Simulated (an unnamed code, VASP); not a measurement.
One calculation of CdH2O2, two programs

```
Cd H O
1.0
     3.30824    0.00000    0.00000
    -1.65412    2.86502    0.00000
     0.00000    0.00000    5.24305
Cd H O
1 2 2
Direct
  0.00000 0.00000 0.00000
  0.66667 0.33333 0.55096
  0.33333 0.66667 0.44904
  0.66667 0.33333 0.75937
  0.33333 0.66667 0.24063
```

Alike in both runs: task single point; functional PBEsol; k mesh 12 × 12 × 8; occupations gaussian, width 0.05 eV; no spin polarisation.

|  | VASP | unnamed code |
| --- | --- | --- |
| version | VASP 6.6.1 | unnamed code |
| potentials or method | VASP PAW PBE potentials, release 64 (Cd, H, O) | scalar-relativistic, plane waves, PAW |
| plane-wave cutoff (eV) | 520 | 420 |
| valence electrons in the cell | 26 | 34 |

The unnamed code gave:

```
gap on the k mesh at the Fermi level (eV)                     : 1.14
least direct gap on the mesh (eV)                             : 1.30
pressure (GPa)                                                : -7.3
traceless stress, the component that is largest in VASP (GPa) : -25.07
rms of the force components (eV/Å)                            : 1.729
```

Question: Which values does VASP return?

Answer: gap on the k mesh at the Fermi level (eV): 1.13; least direct gap on the mesh (eV): 1.28; pressure (GPa): -6.4; traceless stress, the component that is largest in VASP (GPa): -24.80; rms of the force components (eV/Å): 1.708.

VASP's potentials were made for PBE, not for PBEsol. Atom by atom the forces differ by 0.033 eV/Å (rms over components). VASP's potentials hold 26 valence electrons a cell and the unnamed code's 34, so a difference there can come from the potentials and not from the codes.
